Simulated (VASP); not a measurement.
# Ga2O3 (R-3c) in VASP: single point with PBE

Aim: the single point of Ga2O3 with PBE.

Program: VASP 6.6.1. These are calculated values, not measurements. Logs are shortened: lines on timing, memory, paths and dates and some standing lists are left out, and cuts for length are marked.

## 1. The cell of the first run

The structure is trigonal, space group R-3c (No. 167). Conventional cell: a = 5.058 Å, b = 5.058 Å, c = 13.624 Å, α = 90.00°, β = 90.00°, γ = 120.00°. Ga (site symmetry 3) has 6 O at 1.95 to 2.10 Å within 2.6 Å. Within 2.9 Å of O (site symmetry 2) lie 4 Ga at 1.95 to 2.10 Å and 8 O at 2.66 to 2.88 Å.

## 2. Single point, PBE

Input file INCAR:

```
ALGO = Normal
EDIFF = 1E-6
ENCUT = 600
GGA = PE
GGA_COMPAT = False
ISIF = 2
ISMEAR = 0
LASPH = True
LCHARG = False
LREAL = False
LWAVE = False
NBANDS = 55
NELM = 120
PREC = Accurate
SIGMA = 0.02
```

Input file KPOINTS:

```
k-points
0
Gamma
  9 9 9
```

Input file POSCAR:

```
Ga2O3
1.0
    2.5289757295      1.4601048351      4.5413217364
   -2.5289757295      1.4601048351      4.5413217364
    0.0000000000     -2.9202096196      4.5413217527
Ga O
4 6
Direct
    0.3558414590      0.3558414590      0.3558414590
    0.1441585410      0.1441585410      0.1441585410
    0.6441585410      0.6441585410      0.6441585410
    0.8558414590      0.8558414590      0.8558414590
    0.5531021262      0.9468978738      0.2500000000
    0.2500000000      0.5531021262      0.9468978738
    0.9468978738      0.2500000000      0.5531021262
    0.4468978738      0.0531021262      0.7500000000
    0.7500000000      0.4468978738      0.0531021262
    0.0531021262      0.7500000000      0.4468978738
```

Potentials or basis: VASP PAW PBE potentials, release 64 (Ga_d, O).

Started as:

```console
> cat potpaw_PBE.64/Ga_d/POTCAR potpaw_PBE.64/O/POTCAR > POTCAR
> mpirun -np 1 vasp_std > vasp.out
```

OUTCAR:

```text
EDIFF = 1E-6
   ENCUT = 600
   GGA = PE
   ISIF = 2
   ISMEAR = 0
   LASPH = True
   LREAL = False
   NELM = 120
   PREC = Accurate

 ion  position               nearest neighbor table
   1  0.356  0.356  0.356-  10 1.95   9 1.95   8 1.95   5 2.10   7 2.10   6 2.10   2 2.88
   2  0.144  0.144  0.144-   9 1.95  10 1.95   8 1.95   5 2.10   6 2.10   7 2.10   1 2.88
   3  0.644  0.644  0.644-   7 1.95   6 1.95   5 1.95   8 2.10  10 2.10   9 2.10   4 2.88
   4  0.856  0.856  0.856-   6 1.95   7 1.95   5 1.95   8 2.10   9 2.10  10 2.10   3 2.88
   5  0.553  0.947  0.250-   3 1.95   4 1.95   1 2.10   2 2.10
   6  0.250  0.553  0.947-   4 1.95   3 1.95   2 2.10   1 2.10
   7  0.947  0.250  0.553-   3 1.95   4 1.95   1 2.10   2 2.10
   8  0.447  0.053  0.750-   1 1.95   2 1.95   3 2.10   4 2.10
   9  0.750  0.447  0.053-   2 1.95   1 1.95   4 2.10   3 2.10
  10  0.053  0.750  0.447-   1 1.95   2 1.95   3 2.10   4 2.10

  LATTYP: Found a trigonal (rhomboedric) cell.
 ALAT       =     5.3991876688
 COS(alpha) =     0.5612041898

  Lattice vectors:

 A1 = (   2.5289757295,   1.4601048351,   4.5413217364)
 A2 = (  -2.5289757295,   1.4601048351,   4.5413217364)
 A3 = (   0.0000000000,  -2.9202096196,   4.5413217527)

Analysis of symmetry for initial positions (statically):
=====================================================================
 Subroutine PRICEL returns:
 Original cell was already a primitive cell.

 Routine SETGRP: Setting up the symmetry group for a
 trigonal (rhombohedral) supercell.

 Subroutine GETGRP returns: Found 12 space group operations
 (whereof  6 operations were pure point group operations)
 out of a pool of 12 trial point group operations.

The static configuration has the point symmetry S_6 .
 The point group associated with its full space group is D_3d.

Analysis of symmetry for dynamics (positions and initial velocities):
=====================================================================
 Subroutine PRICEL returns:
 Original cell was already a primitive cell.

 Routine SETGRP: Setting up the symmetry group for a
 trigonal (rhombohedral) supercell.

 Subroutine GETGRP returns: Found 12 space group operations
 (whereof  6 operations were pure point group operations)
 out of a pool of 12 trial point group operations.

The dynamic configuration has the point symmetry S_6 .
 The point group associated with its full space group is D_3d.

 Subroutine INISYM returns: Found 12 space group operations
 (whereof  6 operations are pure point group operations),
 and found     1 'primitive' translations

----------------------------------------------------------------------------------------

                                     Primitive cell

  volume of cell :     100.6149

  direct lattice vectors                    reciprocal lattice vectors
     2.528975729  1.460104835  4.541321736     0.197708501  0.114147056  0.073400069
    -2.528975729  1.460104835  4.541321736    -0.197708501  0.114147056  0.073400069
     0.000000000 -2.920209620  4.541321753     0.000000000 -0.228294112  0.073400071

  length of vectors
     5.399187669  5.399187669  5.399187669     0.239803611  0.239803611  0.239803611

  position of ions in fractional coordinates (direct lattice)
     0.355841459  0.355841459  0.355841459
     0.144158541  0.144158541  0.144158541
     0.644158541  0.644158541  0.644158541
     0.855841459  0.855841459  0.855841459
     0.553102126  0.946897874  0.250000000
     0.250000000  0.553102126  0.946897874
     0.946897874  0.250000000  0.553102126
     0.446897874  0.053102126  0.750000000
     0.750000000  0.446897874  0.053102126
     0.053102126  0.750000000  0.446897874

  ion indices of the primitive-cell ions
   primitive index   ion index
                 1           1
                 2           2
                 3           3
                 4           4
                 5           5
                 6           6
                 7           7
                 8           8
                 9           9
                10          10

----------------------------------------------------------------------------------------

 KPOINTS: k-points

Automatic generation of k-mesh.
 Grid dimensions read from file:
 generate k-points for:    9    9    9

 Generating k-lattice:

  Cartesian coordinates                     Fractional coordinates (reciprocal lattice)
     0.021967611  0.012683006  0.008155563     0.111111111 -0.000000000 -0.000000000
    -0.021967611  0.012683006  0.008155563    -0.000000000  0.111111111 -0.000000000
     0.000000000 -0.025366012  0.008155563     0.000000000  0.000000000  0.111111111

  Length of vectors
     0.026644846  0.026644846  0.026644846

  Shift w.r.t. Gamma in fractional coordinates (k-lattice)
     0.000000000  0.000000000  0.000000000

 Subroutine IBZKPT returns following result:
 ===========================================

 Found     85 irreducible k-points:

 Following reciprocal coordinates:
            Coordinates               Weight
  0.000000  0.000000  0.000000      1.000000
  0.111111 -0.000000  0.000000      6.000000
  0.222222  0.000000  0.000000      6.000000
  0.333333  0.000000  0.000000      6.000000
  0.444444  0.000000  0.000000      6.000000
  0.111111  0.111111  0.000000      6.000000
[... 16 lines left out ...]
 -0.333333  0.333333  0.000000      6.000000
  0.444444  0.444444  0.000000      6.000000
 [... further k-points ...]
   k-points           NKPTS =     85   k-points in BZ     NKDIM =     85   number of bands    NBANDS=     55
   number of dos      NEDOS =    301   number of ions     NIONS =     10
   total plane-waves  NPLWV = 110592
   dimension x,y,z NGX =    48 NGY =   48 NGZ =   48
   dimension x,y,z NGXF=    96 NGYF=   96 NGZF=   96
   ions per type =               4   6
   NGX,Y,Z   is equivalent  to a cutoff of  14.78, 14.78, 14.78 a.u.
   NGXF,Y,Z  is equivalent  to a cutoff of  29.56, 29.56, 29.56 a.u.
 SYSTEM =  unknown system
   PREC   = accura    normal or accurate (medium, high low for compatibility)
   ISTART =      0    job   : 0-new  1-cont  2-samecut
   ICHARG =      2    charge: 1-file 2-atom 10-const
   ISPIN  =      1    spin polarized calculation?
   LNONCOLLINEAR =      F non collinear calculations
   LSORBIT =      F    spin-orbit coupling
   LASPH  =      T    aspherical Exc in radial PAW
   ENCUT  =  600.0 eV  44.10 Ry    6.64 a.u.  10.78 10.78 10.78*2*pi/ulx,y,z
   NELM   =    120;   NELMIN=  2; NELMDL= -5     # of ELM steps
   EDIFF  = 0.1E-05   stopping-criterion for ELM
   LREAL  =      F    real-space projection
   EDIFFG = 0.1E-04   stopping-criterion for IOM
   NSW    =      0    number of steps for IOM
   IBRION =     -1    ionic relax: 0-MD 1-quasi-New 2-CG
   NFREE  =      0    steps in history (QN), initial steepest desc. (CG)
   ISIF   =      2    stress and relaxation
   ISYM   =      2    0-nonsym 1-usesym 2-fastsym
   POTIM  = 0.5000    time-step for ionic-motion
   TEBEG  =    0.0;   TEEND  =   0.0 temperature during run
   PSTRESS=    0.0 pullay stress
   NELECT =      88.0000    total number of electrons
   NUPDOWN=      -1.0000    fix difference up-down
   EMIN   =  10.00;   EMAX   =-10.00  energy-range for DOS
   EFERMI =   0.00;   METHOD = LEGACY
   ISMEAR =     0;   SIGMA  =   0.02  broadening in eV -4-tet -1-fermi 0-gaus
   EFERMI_NEDOS =   21; number of points for ismear=-14 and -15
   IALGO  =     38    algorithm
   IMIX   =      4    mixing-type and parameters
     AMIX     =   0.40;   BMIX     =  1.00
     AMIX_MAG =   1.60;   BMIX_MAG =  1.00
  volume/ion in A,a.u.               =      10.06        67.90
  Fermi-wavevector in a.u.,A,eV,Ry     =   1.565603  2.958561 33.349414  2.451113
  Thomas-Fermi vector in A             =   2.668055
   LORBIT       =      0    0 simple, 1 ext, 2 COOP (PROOUT), +10 PAW based schemes
   GGA     = PE    functional components
   LHFCALC =     F    Hartree Fock is set to
   AEXX    =    0.0000 exact exchange contribution
   IVDW    =     0    specifies the selected vdW correction
   LEPSILON=     F    determine dielectric tensor
   LRPA    =     F    only Hartree local field effects (RPA)
 non-spin polarized calculation
 Gauss-broadening in eV      SIGMA  =   0.02
  energy-cutoff  :      600.00
  volume of cell :      100.61
 maximum number of plane-waves:      3371
 NGX is ok and might be reduce to    48
   NGX = 21   NGY = 21   NGZ = 21

 number of electron      88.0000001 magnetization

 Free energy of the ion-electron system (eV)
  ---------------------------------------------------
  ext. energy  EPLUGINS =         0.00000000
  ---------------------------------------------------
  free energy    TOTEN  =       -59.40830763 eV

  energy without entropy =      -59.40830763  energy(sigma->0) =      -59.40830763

 E-fermi :   4.1920     XC(G=0): -11.9612

 val. band max:        4.0880278198   @ k =  -0.2222   0.1111  -0.0000
 cond. band min:       6.4930508511   @ k =   0.0000   0.0000   0.0000
 fundamental gap:      2.4050230313
 Fermi energy:         4.1919849336

 k-point     1 :       0.0000    0.0000    0.0000
  band No.  band energies     occupation
      1     -14.5799      2.00000
      2     -12.7214      2.00000
      3     -12.7214      2.00000
      4     -12.6979      2.00000
      5     -12.6792      2.00000
      6     -12.6792      2.00000
[... 47 lines left out ...]
     54      14.9930      0.00000
     55      16.0644      0.00000

 k-point     2 :       0.1111   -0.0000    0.0000
  band No.  band energies     occupation
      1     -14.5270      2.00000
      2     -12.7727      2.00000
      3     -12.7249      2.00000
      4     -12.7243      2.00000
      5     -12.6839      2.00000
      6     -12.6674      2.00000
[... 47 lines left out ...]
     54      15.4373      0.00000
     55      15.9846      0.00000
[... 1216 lines left out ...]
     54      15.9350      0.00000
     55      16.2060      0.00000

 k-point    24 :       0.4444    0.4444    0.0000
  band No.  band energies     occupation
      1     -13.7814      2.00000
      2     -13.0713      2.00000
      3     -13.0593      2.00000
      4     -12.9114      2.00000
      5     -12.7667      2.00000
      6     -12.6931      2.00000
[... 47 lines left out ...]
     54      15.6531      0.00000
     55      15.9481      0.00000

 [... further k-points ...]

------------------------ aborting loop because EDIFF is reached ----------------------------------------

  FORCE on cell =-STRESS in cart. coord.  units (eV):
  Direction    XX          YY          ZZ          XY          YZ          ZX
  --------------------------------------------------------------------------------------
  -------------------------------------------------------------------------------------
  Total        0.4492847      0.4492847      0.3758961     -0.0000000     -0.0000000      0.0000000
  in kB        7.1543475      7.1543475      5.9857172     -0.0000000     -0.0000000      0.0000000
  external PRESSURE =       6.7648041 kB  Pullay stress =       0.0000000 kB

 VOLUME and BASIS-vectors are now :
 -----------------------------------------------------------------------------
  energy-cutoff  :      600.00
  volume of cell :      100.61
      direct lattice vectors                 reciprocal lattice vectors
     2.528975729  1.460104835  4.541321736     0.197708501  0.114147056  0.073400069
    -2.528975729  1.460104835  4.541321736    -0.197708501  0.114147056  0.073400069
     0.000000000 -2.920209620  4.541321753     0.000000000 -0.228294112  0.073400071

 POSITION                                       TOTAL-FORCE (eV/Angst)
 -----------------------------------------------------------------------------------
      0.00000      0.00000      4.84797         0.000000      0.000000      0.012227
      0.00000      0.00000      1.96401         0.000000     -0.000000     -0.012227
      0.00000      0.00000      8.77599         0.000000     -0.000000     -0.012227
      0.00000      0.00000     11.65995         0.000000      0.000000      0.012227
     -0.99590      1.46010      7.94731         0.001812     -0.000000     -0.000000
     -0.76654     -1.59253      7.94731        -0.000906      0.001570     -0.000000
      1.76244      0.13242      7.94731        -0.000906     -0.001570      0.000000
      0.99590     -1.46010      5.67665        -0.001812     -0.000000     -0.000000
      0.76654      1.59253      5.67665         0.000906     -0.001570      0.000000
     -1.76244     -0.13242      5.67665         0.000906      0.001570     -0.000000
 -----------------------------------------------------------------------------------
    total drift:                                0.000000      0.000000     -0.000000

  FREE ENERGIE OF THE ION-ELECTRON SYSTEM (eV)
  ---------------------------------------------------
  free  energy   TOTEN  =       -59.4083076251 eV

  energy  without entropy=      -59.4083076251  energy(sigma->0) =      -59.40830763
```

Wall time 23 min (1 thread of Intel Xeon 8259CL, shared host); peak memory 0.59 GiB.

Results:

```yaml
Free_energy: -59.4083 eV
Pressure: 0.7 GPa
Largest_force: 0.012 eV/Å
Band_gap_on_the_k_mesh: 2.41 eV (least direct gap 2.62 eV)
```

Forces on the atoms (eV/Å):
```
Ga   0.000  0.000  0.012
Ga   0.000  0.000 -0.012
Ga   0.000  0.000 -0.012
Ga   0.000  0.000  0.012
O    0.002  0.000  0.000
O   -0.001  0.002  0.000
O   -0.001 -0.002  0.000
O   -0.002  0.000  0.000
O    0.001 -0.002  0.000
O    0.001  0.002  0.000
```

Levels at points of the mesh, in eV from the valence-band top:
```csv
k point,band 40,band 41,band 42,band 43,band 44,band 45,band 46,band 47,band 48,band 49
"(0.00, 0.00, 0.00)",-0.30,-0.30,-0.30,-0.22,-0.22,2.41,6.32,6.57,8.52,9.86
```

A k mesh can miss the band edges.
